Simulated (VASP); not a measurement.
# NbN (I4/mmm) in VASP: notebook

NbN is run at these levels: LDA; tasks: electric field gradients.

Program: VASP 6.6.1. These are calculated values, not measurements. Logs are shortened: lines on timing, memory, paths and dates and some standing lists are left out, and cuts for length are marked.

**1. The cell of the first run**

The structure is tetragonal, space group I4/mmm (No. 139). Conventional cell: a = 3.010 Å, b = 3.010 Å, c = 4.389 Å, α = 90.00°, β = 90.00°, γ = 90.00°. Within 2.8 Å of Nb (site symmetry 4/mmm) lie 6 N at 2.13 to 2.19 Å. Within 2.8 Å of N (site symmetry 4/mmm) lie 6 Nb at 2.13 to 2.19 Å.

**2. Electric field gradients, LDA (equal xx and yy strain of -3 %)**

Contents of INCAR:

```
SYSTEM = NbN
ALGO = Normal
EDIFF = 1E-8
ENCUT = 520
GGA_COMPAT = .False.
ISIF = 2
ISMEAR = -1
LASPH = .True.
LCHARG = .False.
LEFG = .True.
LREAL = .False.
LWAVE = .False.
NBANDS = 16
NELM = 120
PREC = Accurate
SIGMA = 0.08
```

Contents of KPOINTS:

```
k-points
0
Gamma
  13 13 13
  0 0 0
```

Contents of POSCAR:

```
NbN
1.0
    0.0000000000      2.1286650000      2.1945000000
    2.1286650000      0.0000000000      2.1945000000
    2.1286650000      2.1286650000      0.0000000000
Nb N
1 1
Direct
    0.5000000000      0.5000000000      0.5000000000
    0.0000000000      0.0000000000      0.0000000000
```

Potentials or basis: VASP PAW LDA potentials, release 64 (Nb_sv, N).

The run is started by

```console
> cat potpaw_LDA.64/Nb_sv/POTCAR potpaw_LDA.64/N/POTCAR > POTCAR
> mpirun -np 1 vasp_std > vasp.out
```

OUTCAR:

```text
SYSTEM = NbN
   EDIFF = 1E-8
   ENCUT = 520
   ISIF = 2
   ISMEAR = -1
   LASPH = .True.
   LREAL = .False.
   NELM = 120
   PREC = Accurate

 ion  position               nearest neighbor table
   1  0.500  0.500  0.500-   2 2.13   2 2.13   2 2.13   2 2.13   2 2.19   2 2.19
   2  0.000  0.000  0.000-   1 2.13   1 2.13   1 2.13   1 2.13   1 2.19   1 2.19

  LATTYP: Found a body centered tetragonal cell.
 ALAT       =     3.0103869127
 C/A-ratio  =     1.4579521262

  Lattice vectors:

 A1 = (  -2.1286650000,   0.0000000000,   2.1945000000)
 A2 = (   2.1286650000,   0.0000000000,   2.1945000000)
 A3 = (   0.0000000000,   2.1286650000,  -2.1945000000)

Analysis of symmetry for initial positions (statically):
=====================================================================
 Subroutine PRICEL returns:
 Original cell was already a primitive cell.

 Routine SETGRP: Setting up the symmetry group for a
 body centered tetragonal supercell.

 Subroutine GETGRP returns: Found 16 space group operations
 (whereof 16 operations were pure point group operations)
 out of a pool of 16 trial point group operations.

The static configuration has the point symmetry D_4h.

Analysis of symmetry for dynamics (positions and initial velocities):
=====================================================================
 Subroutine PRICEL returns:
 Original cell was already a primitive cell.

 Routine SETGRP: Setting up the symmetry group for a
 body centered tetragonal supercell.

 Subroutine GETGRP returns: Found 16 space group operations
 (whereof 16 operations were pure point group operations)
 out of a pool of 16 trial point group operations.

The dynamic configuration has the point symmetry D_4h.

 Subroutine INISYM returns: Found 16 space group operations
 (whereof 16 operations are pure point group operations),
 and found     1 'primitive' translations

----------------------------------------------------------------------------------------

                                     Primitive cell

  volume of cell :      19.8875

  direct lattice vectors                    reciprocal lattice vectors
     0.000000000  2.128665000  2.194500000    -0.234889003  0.234889003  0.227842333
     2.128665000  0.000000000  2.194500000     0.234889003 -0.234889003  0.227842333
     2.128665000  2.128665000  0.000000000     0.234889003  0.234889003 -0.227842333

  length of vectors
     3.057293727  3.057293727  3.010386913     0.402812384  0.402812384  0.402812384

  position of ions in fractional coordinates (direct lattice)
     0.500000000  0.500000000  0.500000000
     0.000000000  0.000000000  0.000000000

  ion indices of the primitive-cell ions
   primitive index   ion index
                 1           1
                 2           2

----------------------------------------------------------------------------------------

 KPOINTS: k-points

Automatic generation of k-mesh.
 Grid dimensions read from file:
 generate k-points for:   13   13   13

 Generating k-lattice:

  Cartesian coordinates                     Fractional coordinates (reciprocal lattice)
    -0.018068385  0.018068385  0.017526333     0.076923077  0.000000000  0.000000000
     0.018068385 -0.018068385  0.017526333     0.000000000  0.076923077  0.000000000
     0.018068385  0.018068385 -0.017526333    -0.000000000 -0.000000000  0.076923077

  Length of vectors
     0.030985568  0.030985568  0.030985568

  Shift w.r.t. Gamma in fractional coordinates (k-lattice)
     0.000000000  0.000000000  0.000000000

 Subroutine IBZKPT returns following result:
 ===========================================

 Found    196 irreducible k-points:

 Following reciprocal coordinates:
            Coordinates               Weight
  0.000000  0.000000  0.000000      1.000000
  0.076923  0.000000  0.000000      8.000000
  0.153846  0.000000  0.000000      8.000000
  0.230769  0.000000  0.000000      8.000000
  0.307692  0.000000  0.000000      8.000000
  0.384615  0.000000  0.000000      8.000000
[... 16 lines left out ...]
  0.384615  0.153846  0.000000      8.000000
  0.461538  0.153846  0.000000      8.000000
 [... further k-points ...]
   k-points           NKPTS =    196   k-points in BZ     NKDIM =    196   number of bands    NBANDS=     16
   number of dos      NEDOS =    301   number of ions     NIONS =      2
   total plane-waves  NPLWV =  13824
   dimension x,y,z NGX =    24 NGY =   24 NGZ =   24
   dimension x,y,z NGXF=    48 NGYF=   48 NGZF=   48
   ions per type =               1   1
   NGX,Y,Z   is equivalent  to a cutoff of  13.05, 13.05, 13.25 a.u.
   NGXF,Y,Z  is equivalent  to a cutoff of  26.10, 26.10, 26.51 a.u.
 SYSTEM =  NbN
   PREC   = accura    normal or accurate (medium, high low for compatibility)
   ISTART =      0    job   : 0-new  1-cont  2-samecut
   ICHARG =      2    charge: 1-file 2-atom 10-const
   ISPIN  =      1    spin polarized calculation?
   LNONCOLLINEAR =      F non collinear calculations
   LSORBIT =      F    spin-orbit coupling
   LASPH  =      T    aspherical Exc in radial PAW
   ENCUT  =  520.0 eV  38.22 Ry    6.18 a.u.   5.68  5.68  5.60*2*pi/ulx,y,z
   NELM   =    120;   NELMIN=  2; NELMDL= -5     # of ELM steps
   EDIFF  = 0.1E-07   stopping-criterion for ELM
   LREAL  =      F    real-space projection
   EDIFFG = 0.1E-06   stopping-criterion for IOM
   NSW    =      0    number of steps for IOM
   IBRION =     -1    ionic relax: 0-MD 1-quasi-New 2-CG
   NFREE  =      0    steps in history (QN), initial steepest desc. (CG)
   ISIF   =      2    stress and relaxation
   ISYM   =      2    0-nonsym 1-usesym 2-fastsym
   POTIM  = 0.5000    time-step for ionic-motion
   TEBEG  =    0.0;   TEEND  =   0.0 temperature during run
   PSTRESS=    0.0 pullay stress
   NELECT =      18.0000    total number of electrons
   NUPDOWN=      -1.0000    fix difference up-down
   EMIN   =  10.00;   EMAX   =-10.00  energy-range for DOS
   EFERMI =   0.00;   METHOD = LEGACY
   ISMEAR =    -1;   SIGMA  =   0.08  broadening in eV -4-tet -1-fermi 0-gaus
   EFERMI_NEDOS =   21; number of points for ismear=-14 and -15
   IALGO  =     38    algorithm
   IMIX   =      4    mixing-type and parameters
     AMIX     =   0.40;   BMIX     =  1.00
     AMIX_MAG =   1.60;   BMIX_MAG =  1.00
  volume/ion in A,a.u.               =       9.94        67.10
  Fermi-wavevector in a.u.,A,eV,Ry     =   1.583576  2.992525 34.119508  2.507713
  Thomas-Fermi vector in A             =   2.683326
   LORBIT       =      0    0 simple, 1 ext, 2 COOP (PROOUT), +10 PAW based schemes
   GGA     = CA    functional components
   LHFCALC =     F    Hartree Fock is set to
   AEXX    =    0.0000 exact exchange contribution
   IVDW    =     0    specifies the selected vdW correction
   LEPSILON=     F    determine dielectric tensor
   LRPA    =     F    only Hartree local field effects (RPA)
 non-spin polarized calculation
  energy-cutoff  :      520.00
  volume of cell :       19.89
 maximum number of plane-waves:       548
   NGX = 11   NGY = 11   NGZ = 11

 number of electron      17.9999999 magnetization

 Free energy of the ion-electron system (eV)
  ---------------------------------------------------
  ext. energy  EPLUGINS =         0.00000000
  ---------------------------------------------------
  free energy    TOTEN  =       -22.79223420 eV

  energy without entropy =      -22.77408143  energy(sigma->0) =      -22.78315782

 E-fermi :  14.8517     XC(G=0): -13.9900

 val. band max:       14.8464152857   @ k =   0.3077   0.1538   0.0769
 cond. band min:      14.8551179973   @ k =  -0.3077   0.2308   0.4615
 fundamental gap:      0.0087027116
 Fermi energy:        14.8516544300

 k-point     1 :       0.0000    0.0000    0.0000
  band No.  band energies     occupation
      1     -41.1923      2.00000
      2     -16.9354      2.00000
      3     -16.9354      2.00000
      4     -16.9296      2.00000
      5      -2.9582      2.00000
      6      11.2243      2.00000
[... 8 lines left out ...]
     15      24.2271      0.00000
     16      38.5316      0.00000
[... 419 lines left out ...]
 k-point    24 :       0.4615    0.1538    0.0000
  band No.  band energies     occupation
      1     -41.0054      2.00000
      2     -18.0820      2.00000
      3     -17.2141      2.00000
      4     -17.0956      2.00000
      5      -0.7403      2.00000
      6       6.1991      2.00000
[... 8 lines left out ...]
     15      27.5954      0.00000
     16      28.8772      0.00000

 [... further k-points ...]

------------------------ aborting loop because EDIFF is reached ----------------------------------------

  FORCE on cell =-STRESS in cart. coord.  units (eV):
  Direction    XX          YY          ZZ          XY          YZ          ZX
  --------------------------------------------------------------------------------------
  -------------------------------------------------------------------------------------
  Total        2.8429903      2.8429903      0.0310749      0.0000000     -0.0000000      0.0000000
  in kB      229.0370473    229.0370473      2.5034528      0.0000000     -0.0000000      0.0000000
  external PRESSURE =     153.5258491 kB  Pullay stress =       0.0000000 kB

 VOLUME and BASIS-vectors are now :
 -----------------------------------------------------------------------------
  energy-cutoff  :      520.00
  volume of cell :       19.89
      direct lattice vectors                 reciprocal lattice vectors
     0.000000000  2.128665000  2.194500000    -0.234889003  0.234889003  0.227842333
     2.128665000  0.000000000  2.194500000     0.234889003 -0.234889003  0.227842333
     2.128665000  2.128665000  0.000000000     0.234889003  0.234889003 -0.227842333

 POSITION                                       TOTAL-FORCE (eV/Angst)
 -----------------------------------------------------------------------------------
      2.12866      2.12866      2.19450        -0.000000      0.000000      0.000000
      0.00000      0.00000      0.00000         0.000000     -0.000000     -0.000000
 -----------------------------------------------------------------------------------
    total drift:                                0.000000     -0.000000      0.000000

  FREE ENERGIE OF THE ION-ELECTRON SYSTEM (eV)
  ---------------------------------------------------
  free  energy   TOTEN  =       -22.7922342035 eV

  energy  without entropy=      -22.7740814335  energy(sigma->0) =      -22.78315782

 Electric field gradients (V/A^2)
---------------------------------------------------------------------
 ion       V_xx      V_yy      V_zz      V_xy      V_xz      V_yz
---------------------------------------------------------------------
   1     -31.280   -31.280    62.559     0.000     0.000     0.000
   2      -5.822    -5.822    11.643    -0.000    -0.000    -0.000
---------------------------------------------------------------------

 Electric field gradients after diagonalization (V/A^2)
 (convention: |V_zz| > |V_xx| > |V_yy|)
----------------------------------------------------------------------
 ion       V_xx      V_yy      V_zz     asymmetry (V_yy - V_xx)/ V_zz
----------------------------------------------------------------------
   1     -31.280   -31.279    62.559       0.000
   2      -5.822    -5.821    11.643       0.000
----------------------------------------------------------------------

           NMR quadrupolar parameters

 Cq : quadrupolar parameter    Cq=e*Q*V_zz/h
 eta: asymmetry parameters     (V_yy - V_xx)/ V_zz
 Q  : nuclear electric quadrupole moment in mb (millibarn)
----------------------------------------------------------------------
 ion       Cq(MHz)       eta       Q (mb)
----------------------------------------------------------------------
   1       0.151       0.000       1.000
   2       0.028       0.000       1.000
----------------------------------------------------------------------
```

Run time: 83 s. Hardware: 1 thread of Intel Xeon 8259CL, shared host; peak memory 0.18 GiB.

Results:

| Quantity | Value |
| --- | --- |
| Free energy | -22.7922 eV |
| Pressure | 15.4 GPa |
| Band gap on the k mesh | zero (bands 9 and 10 overlap by 3.57 eV) |
| Largest electric field gradient by atom | Nb +62.6; N +11.6 V/Å² |

Levels at points of the mesh, in eV from the Fermi level:
```
           k point  band 5  band 6  band 7  band 8  band 9  band 10  band 11  band 12  band 13  band 14
(0.00, 0.00, 0.00)  -17.81   -3.63   -3.45   -3.45   -2.45    -2.07    -2.07    -0.45     0.02     4.04
```

Electric field gradients, principal values (V/Å²):
| atom | least | middle | greatest (by size) |
| --- | --- | --- | --- |
| 1 Nb | -31.279 | -31.280 | 62.559 |
| 2 N | -5.821 | -5.822 | 11.643 |

Caveat: the cell differs from its parent crystal (equal xx and yy strain of -3 %); the cell stands under pressure; without QUAD_EFG the Cq values of the log hold for a quadrupole moment of 1 mb, not for the nuclei.

(Part 1 of 3 ends here.)
